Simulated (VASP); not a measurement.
# Zr (Fm-3m) in VASP: a series of runs

The runs below take Zr through single point, relaxation of cell and atoms, with PBE.

Everything below comes from runs of VASP 6.6.1. Logs are shortened: lines on timing, memory, paths and dates and some standing lists are left out, and cuts for length are marked.

### 1 The cell of the first run

Symmetry: Fm-3m, No. 225, cubic system. The conventional cell has a = 4.527 Å, b = 4.527 Å, c = 4.527 Å, α = 90.00°, β = 90.00°, γ = 90.00°. Within 4.2 Å of Zr (site symmetry m-3m) lie 12 Zr at 3.20 Å.

### 2 Single point, PBE

Input file INCAR:

```
ALGO = Normal
EDIFF = 1E-6
ENCUT = 500
GGA = PE
GGA_COMPAT = F
ISIF = 2
ISMEAR = 0
LASPH = T
LCHARG = F
LREAL = F
LWAVE = F
NBANDS = 12
NELM = 120
PREC = Accurate
SIGMA = 0.1
```

Input file KPOINTS:

```
k-points
0
Gamma
  6 6 6
```

Input file POSCAR:

```
Zr
1.0
    0.0000000000      2.2633426191      2.2633426191
    2.2633426191      0.0000000000      2.2633426191
    2.2633426191      2.2633426191      0.0000000000
Zr
1
Direct
    0.0000000000      0.0000000000      0.0000000000
```

Potentials or basis: VASP PAW PBE potentials, release 64 (Zr_sv).

Launch:

```
$ cat potpaw_PBE.64/Zr_sv/POTCAR > POTCAR
$ mpirun -np 1 vasp_std > vasp.out
```

OUTCAR:

```text
EDIFF = 1E-6
   ENCUT = 500
   GGA = PE
   ISIF = 2
   ISMEAR = 0
   LASPH = T
   LREAL = F
   NELM = 120
   PREC = Accurate

 ion  position               nearest neighbor table
   1  0.000  0.000  0.000-

  LATTYP: Found a face centered cubic cell.
 ALAT       =     4.5266852382

  Lattice vectors:

 A1 = (   0.0000000000,   2.2633426191,   2.2633426191)
 A2 = (   2.2633426191,   0.0000000000,   2.2633426191)
 A3 = (   2.2633426191,   2.2633426191,   0.0000000000)

Analysis of symmetry for initial positions (statically):
=====================================================================
 Subroutine PRICEL returns:
 Original cell was already a primitive cell.

 Routine SETGRP: Setting up the symmetry group for a
 face centered cubic supercell.

 Subroutine GETGRP returns: Found 48 space group operations
 (whereof 48 operations were pure point group operations)
 out of a pool of 48 trial point group operations.

The static configuration has the point symmetry O_h .

Analysis of symmetry for dynamics (positions and initial velocities):
=====================================================================
 Subroutine PRICEL returns:
 Original cell was already a primitive cell.

 Routine SETGRP: Setting up the symmetry group for a
 face centered cubic supercell.

 Subroutine GETGRP returns: Found 48 space group operations
 (whereof 48 operations were pure point group operations)
 out of a pool of 48 trial point group operations.

The dynamic configuration has the point symmetry O_h .

 Subroutine INISYM returns: Found 48 space group operations
 (whereof 48 operations are pure point group operations),
 and found     1 'primitive' translations

----------------------------------------------------------------------------------------

                                     Primitive cell

  volume of cell :      23.1889

  direct lattice vectors                    reciprocal lattice vectors
     0.000000000  2.263342619  2.263342619    -0.220912201  0.220912201  0.220912201
     2.263342619  0.000000000  2.263342619     0.220912201 -0.220912201  0.220912201
     2.263342619  2.263342619  0.000000000     0.220912201  0.220912201 -0.220912201

  length of vectors
     3.200849828  3.200849828  3.200849828     0.382631156  0.382631156  0.382631156

  position of ions in fractional coordinates (direct lattice)
     0.000000000  0.000000000  0.000000000

  ion indices of the primitive-cell ions
   primitive index   ion index
                 1           1

----------------------------------------------------------------------------------------

 KPOINTS: k-points

Automatic generation of k-mesh.
 Grid dimensions read from file:
 generate k-points for:    6    6    6

 Generating k-lattice:

  Cartesian coordinates                     Fractional coordinates (reciprocal lattice)
    -0.036818700  0.036818700  0.036818700     0.166666667  0.000000000  0.000000000
     0.036818700 -0.036818700  0.036818700     0.000000000  0.166666667  0.000000000
     0.036818700  0.036818700 -0.036818700     0.000000000  0.000000000  0.166666667

  Length of vectors
     0.063771859  0.063771859  0.063771859

  Shift w.r.t. Gamma in fractional coordinates (k-lattice)
     0.000000000  0.000000000  0.000000000

 Subroutine IBZKPT returns following result:
 ===========================================

 Found     16 irreducible k-points:

 Following reciprocal coordinates:
            Coordinates               Weight
  0.000000  0.000000  0.000000      1.000000
  0.166667  0.000000  0.000000      8.000000
  0.333333  0.000000  0.000000      8.000000
  0.500000  0.000000  0.000000      4.000000
  0.166667  0.166667  0.000000      6.000000
  0.333333  0.166667  0.000000     24.000000
[... 8 lines left out ...]
 -0.333333  0.333333  0.166667     24.000000
 -0.333333  0.500000  0.166667     12.000000
   k-points           NKPTS =     16   k-points in BZ     NKDIM =     16   number of bands    NBANDS=     12
   number of dos      NEDOS =    301   number of ions     NIONS =      1
   total plane-waves  NPLWV =  13824
   dimension x,y,z NGX =    24 NGY =   24 NGZ =   24
   dimension x,y,z NGXF=    48 NGYF=   48 NGZF=   48
   ions per type =               1
   NGX,Y,Z   is equivalent  to a cutoff of  12.47, 12.47, 12.47 a.u.
   NGXF,Y,Z  is equivalent  to a cutoff of  24.93, 24.93, 24.93 a.u.
 SYSTEM =  unknown system
   PREC   = accura    normal or accurate (medium, high low for compatibility)
   ISTART =      0    job   : 0-new  1-cont  2-samecut
   ICHARG =      2    charge: 1-file 2-atom 10-const
   ISPIN  =      1    spin polarized calculation?
   LNONCOLLINEAR =      F non collinear calculations
   LSORBIT =      F    spin-orbit coupling
   LASPH  =      T    aspherical Exc in radial PAW
   ENCUT  =  500.0 eV  36.75 Ry    6.06 a.u.   5.84  5.84  5.84*2*pi/ulx,y,z
   NELM   =    120;   NELMIN=  2; NELMDL= -5     # of ELM steps
   EDIFF  = 0.1E-05   stopping-criterion for ELM
   LREAL  =      F    real-space projection
   EDIFFG = 0.1E-04   stopping-criterion for IOM
   NSW    =      0    number of steps for IOM
   IBRION =     -1    ionic relax: 0-MD 1-quasi-New 2-CG
   NFREE  =      0    steps in history (QN), initial steepest desc. (CG)
   ISIF   =      2    stress and relaxation
   ISYM   =      2    0-nonsym 1-usesym 2-fastsym
   POTIM  = 0.5000    time-step for ionic-motion
   TEBEG  =    0.0;   TEEND  =   0.0 temperature during run
   PSTRESS=    0.0 pullay stress
   NELECT =      12.0000    total number of electrons
   NUPDOWN=      -1.0000    fix difference up-down
   EMIN   =  10.00;   EMAX   =-10.00  energy-range for DOS
   EFERMI =   0.00;   METHOD = LEGACY
   ISMEAR =     0;   SIGMA  =   0.10  broadening in eV -4-tet -1-fermi 0-gaus
   EFERMI_NEDOS =   21; number of points for ismear=-14 and -15
   IALGO  =     38    algorithm
   IMIX   =      4    mixing-type and parameters
     AMIX     =   0.40;   BMIX     =  1.00
     AMIX_MAG =   1.60;   BMIX_MAG =  1.00
  volume/ion in A,a.u.               =      23.19       156.49
  Fermi-wavevector in a.u.,A,eV,Ry     =   1.314342  2.483746 23.503983  1.727494
  Thomas-Fermi vector in A             =   2.444601
   LORBIT       =      0    0 simple, 1 ext, 2 COOP (PROOUT), +10 PAW based schemes
   GGA     = PE    functional components
   LHFCALC =     F    Hartree Fock is set to
   AEXX    =    0.0000 exact exchange contribution
   IVDW    =     0    specifies the selected vdW correction
   LEPSILON=     F    determine dielectric tensor
   LRPA    =     F    only Hartree local field effects (RPA)
 non-spin polarized calculation
 Gauss-broadening in eV      SIGMA  =   0.10
  energy-cutoff  :      500.00
  volume of cell :       23.19
 maximum number of plane-waves:       609
   NGX = 11   NGY = 11   NGZ = 11

 number of electron      12.0000000 magnetization

 Free energy of the ion-electron system (eV)
  ---------------------------------------------------
  ext. energy  EPLUGINS =         0.00000000
  ---------------------------------------------------
  free energy    TOTEN  =        -8.47122351 eV

  energy without entropy =       -8.45680113  energy(sigma->0) =       -8.46401232

 E-fermi :   8.8592     XC(G=0): -11.1027

 val. band max:        8.8170295204   @ k =   0.1667   0.1667   0.0000
 cond. band min:       8.9006144629   @ k =  -0.3333   0.3333   0.1667
 fundamental gap:      0.0835849425
 Fermi energy:         8.8591762518

 k-point     1 :       0.0000    0.0000    0.0000
  band No.  band energies     occupation
      1     -39.7855      2.00000
      2     -17.2955      2.00000
      3     -17.2955      2.00000
      4     -17.2955      2.00000
      5       3.3709      2.00000
      6       9.8992      0.00000
      7       9.8992      0.00000
      8       9.8992      0.00000
      9      12.3230      0.00000
     10      12.3230      0.00000
     11      19.4201      0.00000
     12      23.6301      0.00000

 k-point     2 :       0.1667    0.0000    0.0000
  band No.  band energies     occupation
      1     -39.7503      2.00000
      2     -17.5505      2.00000
      3     -17.3273      2.00000
      4     -17.3273      2.00000
      5       4.2080      2.00000
      6       9.2599      0.00000
      7      10.2082      0.00000
      8      10.2082      0.00000
      9      12.0924      0.00000
     10      12.0924      0.00000
     11      20.7213      0.00000
     12      21.7143      0.00000

 k-point     3 :       0.3333    0.0000    0.0000
  band No.  band energies     occupation
      1     -39.6790      2.00000
      2     -18.0350      2.00000
      3     -17.3902      2.00000
      4     -17.3902      2.00000
      5       5.6778      2.00000
      6       9.0715      0.00267
      7      10.0138      0.00000
      8      10.0138      0.00000
      9      13.0265      0.00000
     10      13.0265      0.00000
     11      18.9679      0.00000
     12      21.7920      0.00000
[... 166 lines left out ...]
 k-point    15 :      -0.3333    0.3333    0.1667
  band No.  band energies     occupation
      1     -39.6077      2.00000
      2     -18.0479      2.00000
      3     -17.8048      2.00000
      4     -17.5616      2.00000
      5       7.6252      2.00000
      6       7.7580      2.00000
      7       8.9006      0.55786
      8      11.3340      0.00000
      9      13.7430      0.00000
     10      16.8543      0.00000
     11      17.4435      0.00000
     12      21.3187      0.00000

 k-point    16 :      -0.3333    0.5000    0.1667
  band No.  band energies     occupation
      1     -39.5961      2.00000
      2     -18.0662      2.00000
      3     -17.7855      2.00000
      4     -17.6517      2.00000
      5       6.7917      2.00000
      6       7.5571      2.00000
      7       9.7692      0.00000
      8      12.0684      0.00000
      9      14.6221      0.00000
     10      16.8548      0.00000
     11      18.5814      0.00000
     12      18.5842      0.00000

------------------------ aborting loop because EDIFF is reached ----------------------------------------

  FORCE on cell =-STRESS in cart. coord.  units (eV):
  Direction    XX          YY          ZZ          XY          YZ          ZX
  --------------------------------------------------------------------------------------
  -------------------------------------------------------------------------------------
  Total        0.0030392      0.0030392      0.0030392     -0.0000000     -0.0000000      0.0000000
  in kB        0.2099839      0.2099839      0.2099839     -0.0000000     -0.0000000      0.0000000
  external PRESSURE =       0.2099839 kB  Pullay stress =       0.0000000 kB

 VOLUME and BASIS-vectors are now :
 -----------------------------------------------------------------------------
  energy-cutoff  :      500.00
  volume of cell :       23.19
      direct lattice vectors                 reciprocal lattice vectors
     0.000000000  2.263342619  2.263342619    -0.220912201  0.220912201  0.220912201
     2.263342619  0.000000000  2.263342619     0.220912201 -0.220912201  0.220912201
     2.263342619  2.263342619  0.000000000     0.220912201  0.220912201 -0.220912201

 POSITION                                       TOTAL-FORCE (eV/Angst)
 -----------------------------------------------------------------------------------
      0.00000      0.00000      0.00000         0.000000     -0.000000      0.000000
 -----------------------------------------------------------------------------------
    total drift:                               -0.000000      0.000000     -0.000000

  FREE ENERGIE OF THE ION-ELECTRON SYSTEM (eV)
  ---------------------------------------------------
  free  energy   TOTEN  =        -8.4712235120 eV

  energy  without entropy=       -8.4568011283  energy(sigma->0) =       -8.46401232
```

Wall time 6.1 s (1 thread of AMD EPYC 7R43 (Zen 3), shared host); peak memory 0.09 GiB.

What came out:

```yaml
Free_energy: -8.4712 eV
Pressure: 0.0 GPa
Band_gap_on_the_k_mesh: zero (band 6 reaches 9.90 eV, above the bottom of band 7 at 8.80 eV)
```

Levels at points of the mesh, in eV from the Fermi level:
| k point | band 2 | band 3 | band 4 | band 5 | band 6 | band 7 | band 8 | band 9 | band 10 | band 11 |
| --- | --- | --- | --- | --- | --- | --- | --- | --- | --- | --- |
| (0.00, 0.00, 0.00) | -26.15 | -26.15 | -26.15 | -5.49 | 1.04 | 1.04 | 1.04 | 3.46 | 3.46 | 10.56 |
| (0.50, 0.00, 0.00) | -27.13 | -26.28 | -26.28 | -2.89 | 0.86 | 0.86 | 1.19 | 5.25 | 5.25 | 9.64 |
| (0.50, 0.50, 0.00) | -27.06 | -26.50 | -26.50 | -2.91 | -2.13 | 3.07 | 5.26 | 5.76 | 5.76 | 9.89 |

Caveat: the k points lie up to 0.40 Å⁻¹ apart.

(Part 1 of 2 ends here.)
